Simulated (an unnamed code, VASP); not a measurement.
Two plane-wave programs on Re2Au

```
Re Au
1.0
     2.81707    0.00000    0.00000
    -1.40854    2.43966    0.00000
     0.00000    0.00000   13.81423
Re Au
4 2
Direct
  0.33333 0.66667 0.57412
  0.66667 0.33333 0.07412
  0.33333 0.66667 0.92588
  0.66667 0.33333 0.42588
  0.33333 0.66667 0.25000
  0.66667 0.33333 0.75000
```

Alike in both runs: functional PBE; k mesh 6 × 6 × 2; occupations gaussian, width 0.1 eV; no spin polarisation.

The unnamed code relaxed the structure, and its values are those at the end. VASP's run is a single point on that final structure, the one shown.

|  | VASP | unnamed code |
| --- | --- | --- |
| version | VASP 6.6.1 | unnamed code |
| potentials or method | VASP PAW PBE potentials, release 64 (Re, Au) | scalar-relativistic, plane waves, PAW |
| plane-wave cutoff (eV) | 520 | 420 |
| valence electrons in the cell | 50 | 98 |

```tsv
	VASP	unnamed code	unnamed code less VASP
gap on the k mesh at the Fermi level (eV)	none	none	-
pressure (GPa)	-0.6	-0.1	+0.56
rms of the force components (eV/Å)	0.045	0.001	-0.0436
```

A gap of «none» marks a metal or a gap that the smearing closes. VASP's potentials hold 50 valence electrons a cell and the unnamed code's 98, so a difference there can come from the potentials and not from the codes.

The k mesh is coarse, so the values compare programs but aren't converged. Spin-orbit coupling is off throughout.

Cost of the runs:

- unnamed code: 68 s of wall time on 1 thread of an Arm Neoverse V1, started by `dft run input.yaml --threads 1 --pin off --max-ram 2560MiB --backend cpu --events-out ev --progress --plain --runs-dir out`.

Each run was timed once on a host shared with other jobs, which can slow it. The unnamed code's time covers its whole relaxation, of 14 steps. The unnamed code was a development build. These times show the scale of the cost.
